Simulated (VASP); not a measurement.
Set up this calculation in VASP 6.6.1, as the native input.

* Task: single point
* Functional: r2SCAN
* Potentials or basis: VASP PAW PBE potentials, release 64 (Si, Ge_d)
* Cutoff: 550 eV
* k mesh: 4 × 4 × 2
* Occupations: gaussian, width 0.01 eV
* Spin: no spin polarisation
* Dipole correction: no
* Further INCAR settings: ALGO = Normal; EDIFF = 1e-06; NBANDS = 26

The system is SiGe.

```
Si Ge
1.0
     3.92528    0.00000    0.00000
     0.00000    3.93059    0.00000
     0.00000    0.00000    5.53686
Si Ge
2 2
Direct
  0.75000 0.00000 0.87999
  0.25000 0.00000 0.12001
  0.25000 0.50000 0.36938
  0.75000 0.50000 0.63062
```

The input as run:

POSCAR

```
SiGe
1.0
    3.9252813494      0.0000000000      0.0000000000
    0.0000000000      3.9305886230      0.0000000000
    0.0000000000      0.0000000000      5.5368564565
Si Ge
2 2
Direct
    0.7500000000      0.0000000000      0.8799877307
    0.2500000000      0.0000000000      0.1200122693
    0.2500000000      0.5000000000      0.3693836834
    0.7500000000      0.5000000000      0.6306163166
```

INCAR.step1

```
SYSTEM = SiGe
PREC = Accurate
ENCUT = 550
ISMEAR = 0
SIGMA = 0.01
LREAL = .FALSE.
LASPH = .TRUE.
NELM = 120
NBANDS = 26
GGA = PE
ALGO = Normal
EDIFF = 1E-5
LWAVE = .TRUE.
LCHARG = .FALSE.
GGA_COMPAT = .FALSE.
```

INCAR.step2

```
SYSTEM = SiGe
PREC = Accurate
ENCUT = 550
EDIFF = 1E-6
ISMEAR = 0
SIGMA = 0.01
LREAL = .FALSE.
LASPH = .TRUE.
NELM = 120
ALGO = Normal
ISIF = 2
LWAVE = .FALSE.
LCHARG = .FALSE.
METAGGA = R2SCAN
LMIXTAU = .TRUE.
NBANDS = 26
ISTART = 1
GGA_COMPAT = .FALSE.
```

KPOINTS

```
regular mesh
0
G
  4 4 2
  0 0 0
```

Potentials or basis: VASP PAW PBE potentials, release 64 (Si, Ge_d).

The run is started by

```bash
$ cat potpaw_PBE.64/Si/POTCAR potpaw_PBE.64/Ge_d/POTCAR > POTCAR
$ cp INCAR.step1 INCAR
$ mpirun -np 1 vasp_std > vasp.out
$ cp INCAR.step2 INCAR
$ mpirun -np 1 vasp_std > vasp.out
```

It gave:

| Property | Result |
| --- | --- |
| Pressure | 0.1 GPa |
| Largest force | 0.037 eV/Å |
| Band gap on the k mesh | 0.61 eV (least direct gap 0.79 eV) |

Caveat: the k points lie up to 0.57 Å⁻¹ apart; semilocal functionals underestimate gaps, and a narrow one can read as zero; the PAW data sets were made with another functional, which shifts forces and pressure a little.

It took 2.6 min on 1 thread of Intel Xeon 8481C, with other jobs on the host, peak memory 0.21 GiB.
